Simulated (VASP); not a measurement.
Li: single point with PBE

The system is Li.

```
CELL_PARAMETERS angstrom
-1.74036 1.74036 1.74036
1.74036 -1.74036 1.74036
1.74036 1.74036 -1.74036
ATOMIC_POSITIONS crystal
Li 0.00000 0.00000 0.00000
```

```
Program                : VASP 6.6.1
Task                   : single point
Functional             : PBE
Potentials or basis    : VASP PAW PBE potentials, release 64 (Li_sv)
Cutoff                 : 520 eV
k mesh                 : 14 × 14 × 14
Occupations            : fermi-dirac, width 0.03 eV
Spin                   : no spin polarisation
Dipole correction      : no
Further INCAR settings : ALGO = Normal; EDIFF = 1e-06; NBANDS = 8
```

```
Band gap on the k mesh : zero (an odd number of electrons rules out a gap without spin polarisation)
```

Levels at points of the mesh, in eV from the Fermi level:
```
           k point  band 1  band 2  band 3  band 4
(0.00, 0.00, 0.00)  -46.58   -3.50   14.21   14.21
(0.50, 0.00, 0.00)  -46.57    0.27    3.14   10.09
(0.50, 0.50, 0.50)  -46.56    5.39    5.39    5.39
```

It took 20 s on 1 thread of Intel Xeon 8259CL, on a shared host, peak memory 0.14 GiB.
